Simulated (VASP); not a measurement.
# In2GaP3 (I-4m2) in VASP: further runs, part 2 of 2

VASP 6.6.1. Earlier steps stand in the parts before.

### 3 Single point, PBE

This run uses another cell than the first one, of 24.51 Å³/atom.

The input, INCAR:

```
PREC = Accurate ; ENCUT = 520
EDIFF = 1E-6 ; ISMEAR = -1
SIGMA = 0.02 ; LREAL = F
LASPH = T ; NELM = 100
ALGO = Normal ; ISIF = 2
LWAVE = F ; LCHARG = F
GGA = PE ; NBANDS = 36
```

The input, KPOINTS:

```
regular mesh
0
Gamma
  8 8 8
```

The input, POSCAR:

```
In2GaP3
1.0
   -2.0489731542      2.0489731542      8.7560483104
    2.0489731542     -2.0489731542      8.7560483104
    2.0489731542      2.0489731542     -8.7560483104
Ga P In
1 3 2
Direct
    0.0000000000      0.0000000000      0.0000000000
    0.4254372040      0.9254372040      0.5000000000
    0.7500000000      0.2500000000      0.5000000000
    0.0745627960      0.5745627960      0.5000000000
    0.3373959248      0.3373959248      0.0000000000
    0.6626040752      0.6626040752      0.0000000000
```

Potentials or basis: VASP PAW PBE potentials, release 64 (Ga_d, P, In_d).

The run is started by

```bash
$ cat potpaw_PBE.64/Ga_d/POTCAR potpaw_PBE.64/P/POTCAR potpaw_PBE.64/In_d/POTCAR > POTCAR
$ mpirun -np 1 vasp_std > vasp.out
```

OUTCAR:

```text
PREC = Accurate
   ENCUT = 520
   EDIFF = 1E-6
   ISMEAR = -1
   LREAL = F
   LASPH = T
   NELM = 100
   ISIF = 2
   GGA = PE

 ion  position               nearest neighbor table
   1  0.000  0.000  0.000-   4 2.43   2 2.43   4 2.43   2 2.43
   2  0.425  0.925  0.500-   1 2.43   1 2.43   5 2.56   5 2.56
   3  0.750  0.250  0.500-   5 2.56   6 2.56   5 2.56   6 2.56
   4  0.075  0.575  0.500-   1 2.43   1 2.43   6 2.56   6 2.56
   5  0.337  0.337  0.000-   3 2.56   3 2.56   2 2.56   2 2.56
   6  0.663  0.663  0.000-   3 2.56   3 2.56   4 2.56   4 2.56

  LATTYP: Found a body centered tetragonal cell.
 ALAT       =     4.0979463084
 C/A-ratio  =     4.2733836178

  Lattice vectors:

 A1 = (  -2.0489731542,   2.0489731542,   8.7560483104)
 A2 = (   2.0489731542,  -2.0489731542,   8.7560483104)
 A3 = (   2.0489731542,   2.0489731542,  -8.7560483104)

Analysis of symmetry for initial positions (statically):
=====================================================================
 Subroutine PRICEL returns:
 Original cell was already a primitive cell.

 Routine SETGRP: Setting up the symmetry group for a
 body centered tetragonal supercell.

 Subroutine GETGRP returns: Found  8 space group operations
 (whereof  8 operations were pure point group operations)
 out of a pool of 16 trial point group operations.

The static configuration has the point symmetry D_2d.

Analysis of symmetry for dynamics (positions and initial velocities):
=====================================================================
 Subroutine PRICEL returns:
 Original cell was already a primitive cell.

 Routine SETGRP: Setting up the symmetry group for a
 body centered tetragonal supercell.

 Subroutine GETGRP returns: Found  8 space group operations
 (whereof  8 operations were pure point group operations)
[... 129 lines left out ...]
     AMIX     =   0.40;   BMIX     =  1.00
     AMIX_MAG =   1.60;   BMIX_MAG =  1.00
  volume/ion in A,a.u.               =      24.51       165.38
  Fermi-wavevector in a.u.,A,eV,Ry     =   1.172355  2.215430 18.700073  1.374417
  Thomas-Fermi vector in A             =   2.308785
   LORBIT       =      0    0 simple, 1 ext, 2 COOP (PROOUT), +10 PAW based schemes
   GGA     = PE    functional components
   LHFCALC =     F    Hartree Fock is set to
   AEXX    =    0.0000 exact exchange contribution
   IVDW    =     0    specifies the selected vdW correction
   LEPSILON=     F    determine dielectric tensor
   LRPA    =     F    only Hartree local field effects (RPA)
 non-spin polarized calculation
  energy-cutoff  :      520.00
  volume of cell :      147.04
 maximum number of plane-waves:      4001
 NGX is ok and might be reduce to    70
   NGX = 35   NGY = 35   NGZ = 35

 number of electron      53.9999994 magnetization

 Free energy of the ion-electron system (eV)
  ---------------------------------------------------
  ext. energy  EPLUGINS =         0.00000000
  ---------------------------------------------------
  free energy    TOTEN  =       -25.80748463 eV

  energy without entropy =      -25.80748463  energy(sigma->0) =      -25.80748463

 E-fermi :   4.9734     XC(G=0):  -9.2692

 val. band max:        4.6546891252   @ k =   0.0000   0.0000   0.0000
 cond. band min:       5.2742146679   @ k =   0.0000   0.0000   0.0000
 fundamental gap:      0.6195255427
 Fermi energy:         4.9733555340

 k-point     1 :       0.0000    0.0000    0.0000
  band No.  band energies     occupation
      1      -9.9789      2.00000
      2      -9.9234      2.00000
      3      -9.9234      2.00000
      4      -9.8919      2.00000
      5      -9.8437      2.00000
      6      -9.6272      2.00000
[... 925 lines left out ...]
     35      10.6418      0.00000
     36      11.0817      0.00000

 [... further k-points ...]

------------------------ aborting loop because EDIFF is reached ----------------------------------------

  FORCE on cell =-STRESS in cart. coord.  units (eV):
  Direction    XX          YY          ZZ          XY          YZ          ZX
  --------------------------------------------------------------------------------------
  -------------------------------------------------------------------------------------
  Total       -0.0288589     -0.0288589     -0.0299038      0.0000000      0.0000000      0.0000000
  in kB       -0.3144491     -0.3144491     -0.3258344      0.0000000      0.0000000      0.0000000
  external PRESSURE =      -0.3182442 kB  Pullay stress =       0.0000000 kB

 VOLUME and BASIS-vectors are now :
 -----------------------------------------------------------------------------
  energy-cutoff  :      520.00
  volume of cell :      147.04
      direct lattice vectors                 reciprocal lattice vectors
    -2.048973154  2.048973154  8.756048310     0.000000000  0.244024671  0.057103385
     2.048973154 -2.048973154  8.756048310     0.244024671  0.000000000  0.057103385
     2.048973154  2.048973154 -8.756048310     0.244024671  0.244024671  0.000000000

 POSITION                                       TOTAL-FORCE (eV/Angst)
 -----------------------------------------------------------------------------------
      0.00000      0.00000      0.00000        -0.000000      0.000000     -0.000000
      2.04897      0.00000      7.45030         0.000000     -0.000000     -0.003017
      0.00000      2.04897      4.37802        -0.000000      0.000000     -0.000000
      2.04897      0.00000      1.30575         0.000000     -0.000000      0.003017
      0.00000      0.00000      5.90851        -0.000000      0.000000      0.000021
      0.00000      0.00000     11.60359        -0.000000      0.000000     -0.000021
 -----------------------------------------------------------------------------------
    total drift:                               -0.000001      0.000001      0.000000

  FREE ENERGIE OF THE ION-ELECTRON SYSTEM (eV)
  ---------------------------------------------------
  free  energy   TOTEN  =       -25.8074846296 eV

  energy  without entropy=      -25.8074846288  energy(sigma->0) =      -25.80748463
```

It took 33 min on 1 thread of Intel Xeon 8259CL, shared host; peak memory 0.83 GiB.

Results:

```
Free energy            : -25.8075 eV
Pressure               : 0.0 GPa
Largest force          : 0.003 eV/Å
Band gap on the k mesh : 0.62 eV
```

Forces on the atoms (eV/Å):
```
Ga   0.000  0.000  0.000
P    0.000  0.000 -0.003
P    0.000  0.000  0.000
P    0.000  0.000  0.003
In   0.000  0.000  0.000
In   0.000  0.000  0.000
```

Caveat: spin-orbit coupling is left out, which moves the levels of the heavy elements.
